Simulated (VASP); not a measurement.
Set up this calculation in VASP 6.6.1, as the native input.

- Task: single point
- Functional: PBE
- Dispersion: D3(BJ)
- Potentials or basis: VASP PAW PBE potentials, release 64 (Al, P)
- Cutoff: 400 eV
- k mesh: 9 × 9 × 1
- Occupations: gaussian, width 0.05 eV
- Spin: no spin polarisation
- Dipole correction: yes
- Further INCAR settings: ALGO = Normal; EDIFF = 1e-06; NBANDS = 16; NELMDL = -8

The structure of AlP lies in POSCAR:

```
AlP
1.0
    3.9263056458      0.0000000000      0.0000000000
   -1.9631528229      3.4002804323      0.0000000000
    0.0000000000      0.0000000000     17.5175017991
Al P
2 2
Direct
    0.3333333333      0.6666666667      0.2573854966
    0.3333333333      1.1666666667      0.4919366870
    0.6666666667      0.3333333333      0.2568859448
    0.0000000000      1.5000000000      0.4914371352
```

This cell differs from its parent crystal: layers slid over each other.

The input as run:

INCAR

```
SYSTEM = AlP
PREC = Accurate
ENCUT = 400
EDIFF = 1E-6
ISMEAR = 0
SIGMA = 0.05
LREAL = .FALSE.
LASPH = .TRUE.
NELM = 120
ALGO = Normal
ISIF = 2
LWAVE = .FALSE.
LCHARG = .FALSE.
LDIPOL = .TRUE.
IDIPOL = 3
DIPOL = 0.5 0.5 0.374
GGA = PE
IVDW = 12
NBANDS = 16
GGA_COMPAT = .FALSE.
NELMDL = -8
```

KPOINTS

```
Automatic mesh
0
G
  9 9 1
  0 0 0
```

Potentials or basis: VASP PAW PBE potentials, release 64 (Al, P).

The run is started by

```console
$ cat potpaw_PBE.64/Al/POTCAR potpaw_PBE.64/P/POTCAR > POTCAR
$ mpirun -np 1 vasp_std > vasp.out
```

Results of the run:

```
Largest force              : 0.109 eV/Å
Band gap on the k mesh     : 2.00 eV (least direct gap 2.09 eV)
Dispersion energy per atom : -0.168 eV
```

Caveat: the cell differs from its parent crystal (layers slid over each other).

Run time: 110 s on 1 thread of Intel Xeon 8481C, with other jobs on the host, peak memory 0.3 GiB.
